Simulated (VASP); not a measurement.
# SiO2 (P3_112) in VASP: relaxation of cell and atoms with PBE

Aim: the relaxation of cell and atoms of SiO2 with PBE.

All numbers are computed with VASP 6.6.1; they aren't measurements. Logs are shortened: lines on timing, memory, paths and dates and some standing lists are left out, and cuts for length are marked.

## (1) The cell of the first run

The structure is trigonal, space group P3_112 (No. 151). Conventional cell: a = 5.187 Å, b = 5.187 Å, c = 5.680 Å, α = 90.00°, β = 90.00°, γ = 120.00°. Within 2.1 Å of Si (site symmetry 2) lie 4 O at 1.61 to 1.64 Å. O (site symmetry 2) has 2 Si at 1.64 Å within 2.2 Å. Within 2.1 Å of O (site symmetry 2) lie 2 Si at 1.61 Å.

The cell was built from a structure type or drawn by symmetry, and may not be a known phase.

## (2) Relaxation of cell and atoms, PBE

INCAR reads:

```
SYSTEM = SiO2
  PREC = Accurate
  ENCUT = 600
  EDIFF = 1E-7
  ISMEAR = 0
  SIGMA = 0.1
  LREAL = .FALSE.
  LASPH = .TRUE.
  NELM = 60
  ALGO = Normal
  ISIF = 3
  LWAVE = .FALSE.
  LCHARG = .FALSE.
  GGA = PE
  IBRION = 2
  NSW = 90
  EDIFFG = -0.04
```

KPOINTS reads:

```
regular mesh
0
G
  6 6 4
  0 0 0
```

POSCAR reads:

```
SiO2
1.0
    5.1871393300      0.0000000000      0.0000000000
   -2.5935696700      4.4921944300      0.0000000000
    0.0000000000      0.0000000000      5.6800011400
Si O
3 6
Direct
    0.0000000000      0.5000000000      0.0000000000
    0.5000000000      0.5000000000      0.3333333300
    0.5000000000      0.0000000000      0.6666666700
    0.7889564600      0.5779129200      0.1666666700
    0.2600459800      0.5200919700      0.1666666700
    0.7889564600      0.2110435400      0.8333333300
    0.2600459800      0.7399540200      0.8333333300
    0.4220870800      0.2110435400      0.5000000000
    0.4799080300      0.7399540200      0.5000000000
```

Potentials or basis: VASP PAW PBE potentials, release 64 (Si, O).

Started as:

```
> cat potpaw_PBE.64/Si/POTCAR potpaw_PBE.64/O/POTCAR > POTCAR
> mpirun -np 1 vasp_std > vasp.out
```

OUTCAR:

```text
SYSTEM = SiO2
   PREC = Accurate
   ENCUT = 600
   EDIFF = 1E-7
   ISMEAR = 0
   LREAL = .FALSE.
   LASPH = .TRUE.
   NELM = 60
   ISIF = 3
   GGA = PE
   IBRION = 2
   NSW = 90
   EDIFFG = -0.04

 ion  position               nearest neighbor table
   1  0.000  0.500  0.000-   5 1.61   7 1.61   6 1.64   4 1.64
   2  0.500  0.500  0.333-   5 1.61   9 1.61   4 1.64   8 1.64
   3  0.500  0.000  0.667-   7 1.61   9 1.61   6 1.64   8 1.64
   4  0.789  0.578  0.167-   2 1.64   1 1.64
   5  0.260  0.520  0.167-   1 1.61   2 1.61
   6  0.789  0.211  0.833-   3 1.64   1 1.64
   7  0.260  0.740  0.833-   3 1.61   1 1.61
   8  0.422  0.211  0.500-   2 1.64   3 1.64
   9  0.480  0.740  0.500-   3 1.61   2 1.61

  LATTYP: Found a hexagonal cell.
 ALAT       =     5.1871393300
 C/A-ratio  =     1.0950161117

  Lattice vectors:

 A1 = (   5.1871393300,   0.0000000000,   0.0000000000)
 A2 = (  -2.5935696700,   4.4921944300,   0.0000000000)
 A3 = (   0.0000000000,   0.0000000000,   5.6800011400)

Analysis of symmetry for initial positions (statically):
=====================================================================
 Subroutine PRICEL returns:
 Original cell was already a primitive cell.

 Routine SETGRP: Setting up the symmetry group for a
 hexagonal supercell.

 Subroutine GETGRP returns: Found  6 space group operations
 (whereof  2 operations were pure point group operations)
 out of a pool of 24 trial point group operations.

The static configuration has the point symmetry C_2 .
 The point group associated with its full space group is D_3 .

Analysis of symmetry for dynamics (positions and initial velocities):
=====================================================================
 Subroutine PRICEL returns:
 Original cell was already a primitive cell.

 Routine SETGRP: Setting up the symmetry group for a
 hexagonal supercell.

 Subroutine GETGRP returns: Found  6 space group operations
 (whereof  2 operations were pure point group operations)
 out of a pool of 24 trial point group operations.

The dynamic configuration has the point symmetry C_2 .
 The point group associated with its full space group is D_3 .

 Subroutine INISYM returns: Found  6 space group operations
 (whereof  2 operations are pure point group operations),
 and found     1 'primitive' translations

----------------------------------------------------------------------------------------

                                     Primitive cell

  volume of cell :     132.3533

  direct lattice vectors                    reciprocal lattice vectors
     5.187139330  0.000000000  0.000000000     0.192784488  0.111304176  0.000000000
    -2.593569670  4.492194430  0.000000000     0.000000000  0.222608352  0.000000000
     0.000000000  0.000000000  5.680001140     0.000000000  0.000000000  0.176056303

  length of vectors
     5.187139330  5.187139330  5.680001140     0.222608352  0.222608352  0.176056303

  position of ions in fractional coordinates (direct lattice)
     0.000000000  0.500000000  0.000000000
     0.500000000  0.500000000  0.333333330
     0.500000000  0.000000000  0.666666670
     0.788956460  0.577912920  0.166666670
     0.260045980  0.520091970  0.166666670
     0.788956460  0.211043540  0.833333330
     0.260045980  0.739954020  0.833333330
     0.422087080  0.211043540  0.500000000
     0.479908030  0.739954020  0.500000000

  ion indices of the primitive-cell ions
   primitive index   ion index
                 1           1
                 2           2
                 3           3
                 4           4
                 5           5
                 6           6
                 7           7
                 8           8
                 9           9

----------------------------------------------------------------------------------------

 KPOINTS: regular mesh

Automatic generation of k-mesh.
 Grid dimensions read from file:
 generate k-points for:    6    6    4

 Generating k-lattice:

  Cartesian coordinates                     Fractional coordinates (reciprocal lattice)
     0.032130748  0.018550696  0.000000000     0.166666667 -0.000000000  0.000000000
     0.000000000  0.037101392  0.000000000     0.000000000  0.166666667  0.000000000
     0.000000000  0.000000000  0.044014076     0.000000000  0.000000000  0.250000000

  Length of vectors
     0.037101392  0.037101392  0.044014076

  Shift w.r.t. Gamma in fractional coordinates (k-lattice)
     0.000000000  0.000000000  0.000000000

 Subroutine IBZKPT returns following result:
 ===========================================

 Found     24 irreducible k-points:

 Following reciprocal coordinates:
            Coordinates               Weight
  0.000000  0.000000  0.000000      1.000000
  0.166667  0.000000  0.000000      6.000000
  0.333333  0.000000  0.000000      6.000000
  0.500000  0.000000  0.000000      3.000000
  0.166667  0.166667  0.000000      6.000000
  0.333333  0.166667  0.000000     12.000000
[... 16 lines left out ...]
  0.333333  0.166667  0.500000     12.000000
  0.333333  0.333333  0.500000      2.000000
   k-points           NKPTS =     24   k-points in BZ     NKDIM =     24   number of bands    NBANDS=     29
   number of dos      NEDOS =    301   number of ions     NIONS =      9
   total plane-waves  NPLWV =  84672
   dimension x,y,z NGX =    42 NGY =   42 NGZ =   48
   dimension x,y,z NGXF=    84 NGYF=   84 NGZF=   96
   ions per type =               3   6
   NGX,Y,Z   is equivalent  to a cutoff of  13.46, 13.46, 14.05 a.u.
   NGXF,Y,Z  is equivalent  to a cutoff of  26.92, 26.92, 28.10 a.u.
 SYSTEM =  SiO2
   PREC   = accura    normal or accurate (medium, high low for compatibility)
   ISTART =      0    job   : 0-new  1-cont  2-samecut
   ICHARG =      2    charge: 1-file 2-atom 10-const
   ISPIN  =      1    spin polarized calculation?
   LNONCOLLINEAR =      F non collinear calculations
   LSORBIT =      F    spin-orbit coupling
   LASPH  =      T    aspherical Exc in radial PAW
   ENCUT  =  600.0 eV  44.10 Ry    6.64 a.u.  10.36 10.36 11.34*2*pi/ulx,y,z
   NELM   =     60;   NELMIN=  2; NELMDL= -5     # of ELM steps
   EDIFF  = 0.1E-06   stopping-criterion for ELM
   LREAL  =      F    real-space projection
   EDIFFG = -.4E-01   stopping-criterion for IOM
   NSW    =     90    number of steps for IOM
   IBRION =      2    ionic relax: 0-MD 1-quasi-New 2-CG
   NFREE  =      1    steps in history (QN), initial steepest desc. (CG)
   ISIF   =      3    stress and relaxation
   ISYM   =      2    0-nonsym 1-usesym 2-fastsym
   POTIM  = 0.5000    time-step for ionic-motion
   TEBEG  =    0.0;   TEEND  =   0.0 temperature during run
   PSTRESS=    0.0 pullay stress
   NELECT =      48.0000    total number of electrons
   NUPDOWN=      -1.0000    fix difference up-down
   EMIN   =  10.00;   EMAX   =-10.00  energy-range for DOS
   EFERMI =   0.00;   METHOD = LEGACY
   ISMEAR =     0;   SIGMA  =   0.10  broadening in eV -4-tet -1-fermi 0-gaus
   EFERMI_NEDOS =   21; number of points for ismear=-14 and -15
   IALGO  =     38    algorithm
   IMIX   =      4    mixing-type and parameters
     AMIX     =   0.40;   BMIX     =  1.00
     AMIX_MAG =   1.60;   BMIX_MAG =  1.00
  volume/ion in A,a.u.               =      14.71        99.24
  Fermi-wavevector in a.u.,A,eV,Ry     =   1.167464  2.206188 18.544373  1.362973
  Thomas-Fermi vector in A             =   2.303964
   LORBIT       =      0    0 simple, 1 ext, 2 COOP (PROOUT), +10 PAW based schemes
   GGA     = PE    functional components
   LHFCALC =     F    Hartree Fock is set to
   AEXX    =    0.0000 exact exchange contribution
   IVDW    =     0    specifies the selected vdW correction
   LEPSILON=     F    determine dielectric tensor
   LRPA    =     F    only Hartree local field effects (RPA)
 conjugate gradient relaxation of ions
 non-spin polarized calculation
 Gauss-broadening in eV      SIGMA  =   0.10
  energy-cutoff  :      600.00
  volume of cell :      132.35
 maximum number of plane-waves:      4445
 NGX is ok and might be reduce to    42
   NGX = 21   NGY = 21   NGZ = 23

--------------------------------------- Ionic step        1  -------------------------------------------

 number of electron      48.0000012 magnetization

 Free energy of the ion-electron system (eV)
  ---------------------------------------------------
  ext. energy  EPLUGINS =         0.00000000
  ---------------------------------------------------
  free energy    TOTEN  =       -68.59591361 eV

  energy without entropy =      -68.59591361  energy(sigma->0) =      -68.59591361

------------------------ aborting loop because EDIFF is reached ----------------------------------------

  FORCE on cell =-STRESS in cart. coord.  units (eV):
  Direction    XX          YY          ZZ          XY          YZ          ZX
  --------------------------------------------------------------------------------------
  -------------------------------------------------------------------------------------
  Total       -0.6311870     -0.6311870      6.9451382      0.0000000      0.0000000     -0.0000000
  in kB       -7.6407103     -7.6407103     84.0730096      0.0000000      0.0000000     -0.0000000
  external PRESSURE =      22.9305297 kB  Pullay stress =       0.0000000 kB
[... 110 lines left out ...]
  FREE ENERGIE OF THE ION-ELECTRON SYSTEM (eV)
  ---------------------------------------------------
  free  energy   TOTEN  =       -70.2515879817 eV

  energy  without entropy=      -70.2515879817  energy(sigma->0) =      -70.25158798

[... ionic steps 4 to 13 ...]

--------------------------------------- Ionic step       14  -------------------------------------------

 number of electron      48.0000012 magnetization

------------------------ aborting loop because EDIFF is reached ----------------------------------------

  FORCE on cell =-STRESS in cart. coord.  units (eV):
  Direction    XX          YY          ZZ          XY          YZ          ZX
  --------------------------------------------------------------------------------------
  -------------------------------------------------------------------------------------
  Total       -0.3238308     -0.3238308     -0.1724795      0.0000000      0.0000000     -0.0000000
  in kB       -4.1169251     -4.1169251     -2.1927656      0.0000000      0.0000000     -0.0000000
  external PRESSURE =      -3.4755386 kB  Pullay stress =       0.0000000 kB
[... 71 lines left out ...]
  energy  without entropy=      -71.1644112701  energy(sigma->0) =      -71.16441127

--------------------------------------- Ionic step       16  -------------------------------------------

 number of electron      48.0000013 magnetization

 Free energy of the ion-electron system (eV)
  ---------------------------------------------------
  ext. energy  EPLUGINS =         0.00000000
  ---------------------------------------------------
  free energy    TOTEN  =       -71.16488474 eV

  energy without entropy =      -71.16488474  energy(sigma->0) =      -71.16488474

 E-fermi :   0.8777     XC(G=0):  -8.6245

 val. band max:        0.3546052119   @ k =   0.5000   0.0000   0.0000
 cond. band min:       5.9171597067   @ k =   0.0000   0.0000   0.0000
 fundamental gap:      5.5625544948
 Fermi energy:         0.8776991337

 k-point     1 :       0.0000    0.0000    0.0000
  band No.  band energies     occupation
      1     -18.9367      2.00000
      2     -17.5215      2.00000
      3     -17.5215      2.00000
      4     -16.9369      2.00000
      5     -16.9073      2.00000
      6     -16.9073      2.00000
[... 793 lines left out ...]
  FREE ENERGIE OF THE ION-ELECTRON SYSTEM (eV)
  ---------------------------------------------------
  free  energy   TOTEN  =       -71.1648847367 eV

  energy  without entropy=      -71.1648847367  energy(sigma->0) =      -71.16488474

 reached required accuracy - stopping structural energy minimisation
```

It took 29 min on 1 thread of Intel Xeon 8259CL, shared host; peak memory 0.33 GiB.

What came out:

| Item | Value |
| --- | --- |
| Free energy | -71.1649 eV |
| Relaxed volume | 13.98 Å³/atom |
| Relaxed cell | a = 5.102 Å, b = 5.102 Å, c = 5.580 Å, α = 90.00°, β = 90.00°, γ = 120.00° |
| Space group after relaxing (to 0.1 Å) | P6_422 (No. 181) |
| Energy gained by relaxing | 285.4 meV/atom |
| Ionic steps | 16 |
| Pressure after relaxing | 0.1 GPa |
| Largest force after relaxing | 0.035 eV/Å |
| Band gap on the k mesh | 5.56 eV (least direct gap 5.74 eV) |

Forces in eV/Å, atoms in the order of the input:
```
Si   0.025  0.014  0.000
Si  -0.025  0.014  0.000
Si   0.000 -0.028  0.000
O    0.000 -0.035  0.000
O    0.000  0.014  0.000
O   -0.031  0.018  0.000
O    0.012 -0.007  0.000
O    0.031  0.018  0.000
O   -0.012 -0.007  0.000
```

Stress tensor (GPa, compression positive):
```
0.03 0.00 0.00
0.00 0.03 0.00
0.00 0.00 0.12
```

Step by step:
```
step  energy change (eV)  largest force (eV/Å)  pressure (GPa)  volume (Å³)
   1              0.0000                3.7414            2.29       132.35
   2             -1.4728                1.8257           -5.23       136.35
   3             -1.6557                2.2103           -9.34       138.61
   4             -2.4037                0.7240           -1.80       128.38
   5             -2.4046                0.8401           -1.47       128.05
   6             -2.4886                0.3775            1.86       125.05
   7             -2.4886                0.3851            1.88       125.03
   8             -2.5450                0.2402            0.10       125.69
   9             -2.5528                0.2203           -0.82       126.02
  10             -2.5604                0.2236            0.53       125.10
  11             -2.5606                0.1771            0.37       125.21
  12             -2.5661                0.0795            0.52       125.22
  13             -2.5666                0.1283            0.58       125.22
  14             -2.5682                0.0742           -0.35       126.02
  15             -2.5685                0.0599           -0.09       125.80
  16             -2.5690                0.0355            0.06       125.78
```

Final structure:
```
Si O
1.0
     5.10169    0.00000    0.00000
    -2.55084    4.41819    0.00000
     0.00000    0.00000    5.58038
Si O
3 6
Direct
  0.99987 0.49994 0.00000
  0.50006 0.49994 0.33333
  0.50006 0.00013 0.66667
  0.79240 0.58480 0.16667
  0.20789 0.41579 0.16667
  0.79240 0.20760 0.83333
  0.20789 0.79211 0.83333
  0.41520 0.20760 0.50000
  0.58421 0.79211 0.50000
```

Levels at points of the mesh, in eV from the valence-band top:
```tsv
k point	band 21	band 22	band 23	band 24	band 25	band 26	band 27	band 28
(0.00, 0.00, 0.00)	-0.96	-0.44	-0.44	-0.18	5.56	8.85	8.85	9.12
(0.50, 0.00, 0.00)	-1.11	-0.96	-0.34	0.00	7.60	8.42	9.52	9.55
(0.00, 0.00, 0.50)	-1.12	-0.28	0.00	0.00	7.39	7.39	8.41	9.68
(0.50, 0.00, 0.50)	-0.89	-0.70	-0.67	-0.33	8.28	8.88	9.21	9.38
```

A k mesh can miss the band edges.
